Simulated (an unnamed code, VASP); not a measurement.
# BaTe in VASP and in the unnamed code

```xyz
2
Lattice="0.0000 3.4213 3.4213 3.4213 0.0000 3.4213 3.4213 3.4213 0.0000" Properties=species:S:1:pos:R:3 pbc="T T T"
Ba    3.4213    3.4213    3.4213
Te    0.0000    0.0000    0.0000
```

Alike in both runs: task single point; functional PBEsol; k mesh 8 × 8 × 8; occupations gaussian, width 0.05 eV; no spin polarisation.

|  | VASP | unnamed code |
| --- | --- | --- |
| version | VASP 6.6.1 | unnamed code |
| potentials or method | VASP PAW PBE potentials, release 64 (Ba_sv, Te) | scalar-relativistic, plane waves, PAW |
| plane-wave cutoff (eV) | 520 | 420 |
| valence electrons in the cell | 16 | 26 |

The unnamed code gave:

```
gap on the k mesh at the Fermi level (eV) : 1.36
least direct gap on the mesh (eV)         : 1.71
pressure (GPa)                            : 1.5
```

**Question.** Which values does VASP return?

**Answer.** gap on the k mesh at the Fermi level (eV): 1.26; least direct gap on the mesh (eV): 1.65; pressure (GPa): 2.0.

VASP's potentials were made for PBE, not for PBEsol. With one functional, cell and mesh, what is left measures potentials, basis and numerics. VASP's potentials hold 16 valence electrons a cell and the unnamed code's 26, so a difference there can come from the potentials and not from the codes.

Spin-orbit coupling is off throughout.
